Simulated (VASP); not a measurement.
Write the native input for VASP 6.6.1 that does the following.

- Task: single point
- Functional: PBE
- Dispersion: D3(BJ)
- Potentials or basis: VASP PAW PBE potentials, release 64 (Mg, O)
- Cutoff: 520 eV
- k mesh: 9 × 9 × 1
- Occupations: gaussian, width 0.05 eV
- Spin: no spin polarisation
- Dipole correction: yes
- Further INCAR settings: ALGO = Normal; EDIFF = 1e-06; NBANDS = 16; NELMDL = -8

The structure of MgO lies in POSCAR:

```
MgO
1.0
    3.2945170974      0.0000000000      0.0000000000
   -1.6472585487      2.8531354995      0.0000000000
    0.0000000000      0.0000000000     17.5000000000
Mg O
2 2
Direct
    0.3333333333      0.6666666667      0.2571428571
    0.3333333333      0.6666666667      0.5085714286
    0.6666666667      0.3333333333      0.2571428571
    0.6666666667      0.3333333333      0.5085714286
```

One way to write it, as run:

INCAR

```
PREC     = Accurate       # precision mode
ENCUT    = 520            # plane-wave cutoff, eV
EDIFF    = 1E-6           # SCF threshold, eV
ISMEAR   = 0              # smearing method
SIGMA    = 0.05           # smearing width, eV
LREAL    = False          # projectors in reciprocal space
LASPH    = True           # aspherical terms in the spheres
NELM     = 120            # most SCF steps
ALGO     = Normal         # electronic algorithm
ISIF     = 2              # what is computed and relaxed
LWAVE    = False          # write WAVECAR
LCHARG   = False          # write CHGCAR
LDIPOL   = True         
IDIPOL   = 3            
DIPOL    = 0.5 0.5 0.383
GGA      = PE             # functional
IVDW     = 12             # dispersion correction
NBANDS   = 16             # bands
GGA_COMPAT= False        
NELMDL   = -8
```

KPOINTS

```
Automatic mesh
0
Gamma
  9 9 1
```

Potentials or basis: VASP PAW PBE potentials, release 64 (Mg, O).

The run is started by

```bash
$ cat potpaw_PBE.64/Mg/POTCAR potpaw_PBE.64/O/POTCAR > POTCAR
$ mpirun -np 1 vasp_std > vasp.out
```

It gave:

* Largest force: 0.043 eV/Å
* Band gap on the k mesh: 2.95 eV, indirect (least direct gap 3.34 eV)
* Dispersion energy per atom: -0.101 eV

It took 62 s on 1 thread of AMD EPYC 7R43 64-Core Processor (Zen 3), with other jobs on the host, peak memory 0.28 GiB.
